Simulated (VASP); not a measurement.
# Zn2Cd3Se (P6/mmm) in VASP: single point with PBE

Aim: the single point of Zn2Cd3Se with PBE.

Program: VASP 6.6.1. These are calculated values, not measurements. Logs are shortened: lines on timing, memory, paths and dates and some standing lists are left out, and cuts for length are marked.

### Step 1. The cell of the first run

It takes space group P6/mmm (No. 191, hexagonal). Conventional cell: a = 5.932 Å, b = 5.932 Å, c = 4.491 Å, α = 90.00°, β = 90.00°, γ = 120.00°. Zn (site symmetry -6m2) has 6 Cd at 2.82 Å and 3 Zn at 3.43 Å and 3 Se at 3.43 Å within 3.7 Å. Cd (site symmetry mmm) has 4 Zn at 2.82 Å and 4 Cd at 2.97 Å and 4 Se at 3.72 Å within 3.8 Å. Se (site symmetry 6/mmm) has 6 Zn at 3.43 Å and 12 Cd at 3.72 Å and 2 Se at 4.49 Å within 4.5 Å.

The cell was generated, and may not be a known phase.

### Step 2. Single point, PBE

File INCAR:

```
ALGO = Normal ; EDIFF = 1E-6
ENCUT = 500 ; GGA = PE
GGA_COMPAT = False ; ISIF = 2
ISMEAR = 0 ; LASPH = True
LCHARG = False ; LREAL = False
LWAVE = False ; NBANDS = 42
NELM = 120 ; PREC = Accurate
SIGMA = 0.2
```

File KPOINTS:

```
k-points
0
Gamma
  3 3 4
```

File POSCAR:

```
Zn2Cd3Se
1.0
    5.9324337887     -0.0000000030      0.0000000000
   -2.9662168918      5.1376383688      0.0000000000
    0.0000000000      0.0000000000      4.4910807539
Zn Cd Se
2 3 1
Direct
    0.3333333333      0.6666666667      0.0000000000
    0.6666666667      0.3333333333      0.0000000000
    0.5000000000      0.0000000000      0.5000000000
    0.0000000000      0.5000000000      0.5000000000
    0.5000000000      0.5000000000      0.5000000000
    0.0000000000      0.0000000000      0.0000000000
```

Potentials or basis: VASP PAW PBE potentials, release 64 (Zn, Cd, Se).

Run with:

```console
$ cat potpaw_PBE.64/Zn/POTCAR potpaw_PBE.64/Cd/POTCAR potpaw_PBE.64/Se/POTCAR > POTCAR
$ mpirun -np 1 vasp_std > vasp.out
```

OUTCAR:

```text
EDIFF = 1E-6
   ENCUT = 500
   GGA = PE
   ISIF = 2
   ISMEAR = 0
   LASPH = True
   LREAL = False
   NELM = 120
   PREC = Accurate

 ion  position               nearest neighbor table
   1  0.333  0.667  0.000-   4 2.82   4 2.82   3 2.82   3 2.82   5 2.82   5 2.82
   2  0.667  0.333  0.000-   4 2.82   4 2.82   3 2.82   3 2.82   5 2.82   5 2.82
   3  0.500  0.000  0.500-   1 2.82   2 2.82   1 2.82   2 2.82   4 2.97   4 2.97   5 2.97   5 2.97

   4  0.000  0.500  0.500-   1 2.82   2 2.82   1 2.82   2 2.82   3 2.97   3 2.97   5 2.97   5 2.97

   5  0.500  0.500  0.500-   1 2.82   2 2.82   1 2.82   2 2.82   4 2.97   4 2.97   3 2.97   3 2.97

   6  0.000  0.000  0.000-

  LATTYP: Found a hexagonal cell.
 ALAT       =     5.9324337887
 C/A-ratio  =     0.7570384961

  Lattice vectors:

 A1 = (   5.9324337887,  -0.0000000030,   0.0000000000)
 A2 = (  -2.9662168918,   5.1376383688,   0.0000000000)
 A3 = (   0.0000000000,   0.0000000000,   4.4910807539)

Analysis of symmetry for initial positions (statically):
=====================================================================
 Subroutine PRICEL returns:
 Original cell was already a primitive cell.

 Routine SETGRP: Setting up the symmetry group for a
 hexagonal supercell.

 Subroutine GETGRP returns: Found 24 space group operations
 (whereof 24 operations were pure point group operations)
 out of a pool of 24 trial point group operations.

The static configuration has the point symmetry D_6h.

Analysis of symmetry for dynamics (positions and initial velocities):
=====================================================================
 Subroutine PRICEL returns:
 Original cell was already a primitive cell.

 Routine SETGRP: Setting up the symmetry group for a
 hexagonal supercell.

 Subroutine GETGRP returns: Found 24 space group operations
 (whereof 24 operations were pure point group operations)
 out of a pool of 24 trial point group operations.

The dynamic configuration has the point symmetry D_6h.

 Subroutine INISYM returns: Found 24 space group operations
 (whereof 24 operations are pure point group operations),
 and found     1 'primitive' translations

----------------------------------------------------------------------------------------

                                     Primitive cell

  volume of cell :     136.8823

[... 81 lines left out ...]
   LREAL  =      F    real-space projection
   EDIFFG = 0.1E-04   stopping-criterion for IOM
   NSW    =      0    number of steps for IOM
   IBRION =     -1    ionic relax: 0-MD 1-quasi-New 2-CG
   NFREE  =      0    steps in history (QN), initial steepest desc. (CG)
   ISIF   =      2    stress and relaxation
   ISYM   =      2    0-nonsym 1-usesym 2-fastsym
   POTIM  = 0.5000    time-step for ionic-motion
   TEBEG  =    0.0;   TEEND  =   0.0 temperature during run
   PSTRESS=    0.0 pullay stress
   NELECT =      66.0000    total number of electrons
   NUPDOWN=      -1.0000    fix difference up-down
   EMIN   =  10.00;   EMAX   =-10.00  energy-range for DOS
   EFERMI =   0.00;   METHOD = LEGACY
   ISMEAR =     0;   SIGMA  =   0.20  broadening in eV -4-tet -1-fermi 0-gaus
   EFERMI_NEDOS =   21; number of points for ismear=-14 and -15
   IALGO  =     38    algorithm
   IMIX   =      4    mixing-type and parameters
     AMIX     =   0.40;   BMIX     =  1.00
     AMIX_MAG =   1.60;   BMIX_MAG =  1.00
  volume/ion in A,a.u.               =      22.81       153.95
  Fermi-wavevector in a.u.,A,eV,Ry     =   1.283730  2.425898 22.421896  1.647963
  Thomas-Fermi vector in A             =   2.415966
   LORBIT       =      0    0 simple, 1 ext, 2 COOP (PROOUT), +10 PAW based schemes
   GGA     = PE    functional components
   LHFCALC =     F    Hartree Fock is set to
   AEXX    =    0.0000 exact exchange contribution
   IVDW    =     0    specifies the selected vdW correction
   LEPSILON=     F    determine dielectric tensor
   LRPA    =     F    only Hartree local field effects (RPA)
 non-spin polarized calculation
 Gauss-broadening in eV      SIGMA  =   0.20
  energy-cutoff  :      500.00
  volume of cell :      136.88
 maximum number of plane-waves:      3495
 NGX is ok and might be reduce to    48

 number of electron      66.0000009 magnetization

 Free energy of the ion-electron system (eV)
  ---------------------------------------------------
  ext. energy  EPLUGINS =         0.00000000
  ---------------------------------------------------
  free energy    TOTEN  =        -6.69352686 eV

  energy without entropy =       -6.59045113  energy(sigma->0) =       -6.64198900

 E-fermi :   1.9641     XC(G=0): -10.1466

 val. band max:        1.9071328236   @ k =   0.0000   0.0000   0.5000
 cond. band min:       1.9677979333   @ k =   0.3333  -0.0000   0.0000
 fundamental gap:      0.0606651097
 Fermi energy:         1.9641264990

 k-point     1 :       0.0000    0.0000    0.0000
  band No.  band energies     occupation
      1     -10.0727      2.00000
      2      -8.0910      2.00000
      3      -7.5489      2.00000
      4      -7.5296      2.00000
      5      -7.5296      2.00000
      6      -7.2586      2.00000
[... 394 lines left out ...]
     41       9.0666      0.00000
     42      10.1260      0.00000

------------------------ aborting loop because EDIFF is reached ----------------------------------------

  FORCE on cell =-STRESS in cart. coord.  units (eV):
  Direction    XX          YY          ZZ          XY          YZ          ZX
  --------------------------------------------------------------------------------------
  -------------------------------------------------------------------------------------
  Total        0.1938768      0.1938768     -0.4111123     -0.0000000      0.0000000      0.0000000
  in kB        2.2692860      2.2692860     -4.8119797     -0.0000000      0.0000000      0.0000000
  external PRESSURE =      -0.0911359 kB  Pullay stress =       0.0000000 kB

 VOLUME and BASIS-vectors are now :
 -----------------------------------------------------------------------------
  energy-cutoff  :      500.00
  volume of cell :      136.88
      direct lattice vectors                 reciprocal lattice vectors
     5.932433789 -0.000000003  0.000000000     0.168564882  0.097320980  0.000000000
    -2.966216892  5.137638369  0.000000000     0.000000000  0.194641960  0.000000000
     0.000000000  0.000000000  4.491080754     0.000000000  0.000000000  0.222663554

 POSITION                                       TOTAL-FORCE (eV/Angst)
 -----------------------------------------------------------------------------------
      0.00000      3.42509      0.00000        -0.000000      0.000000      0.000000
      2.96622      1.71255      0.00000         0.000000     -0.000000      0.000000
      2.96622     -0.00000      2.24554        -0.000000     -0.000000      0.000000
     -1.48311      2.56882      2.24554        -0.000000     -0.000000      0.000000
      1.48311      2.56882      2.24554        -0.000000     -0.000000      0.000000
      0.00000      0.00000      0.00000        -0.000000     -0.000000      0.000000
 -----------------------------------------------------------------------------------
    total drift:                               -0.000000      0.000000     -0.000000

  FREE ENERGIE OF THE ION-ELECTRON SYSTEM (eV)
  ---------------------------------------------------
  free  energy   TOTEN  =        -6.6935268610 eV

  energy  without entropy=       -6.5904511295  energy(sigma->0) =       -6.64198900
```

stdout:

```text
POSCAR found type information on POSCAR ZnCdSe
 POSCAR found :  3 types and       6 ions
 scaLAPACK will be used
 LDA part: xc-table for (Slater+PW92), standard interpolation
 POSCAR, INCAR and KPOINTS ok, starting setup
 FFT: planning ... GRIDC
 FFT: planning ... GRID_SOFT
 FFT: planning ... GRID
 WAVECAR not read
 entering main loop
```

Wall time 35 s (1 thread of Intel Xeon 8481C, shared host); peak memory 0.29 GiB.

Results:

```
Free energy            : -6.6935 eV
Pressure               : 0.0 GPa
Band gap on the k mesh : zero (bands 33 and 34 overlap by 1.87 eV)
```

Caveat: the k points lie up to 0.41 Å⁻¹ apart, too coarse for converged energies and pressures of a metal.

The gap in the log of VASP goes by the Fermi energy; the results here count the filled bands.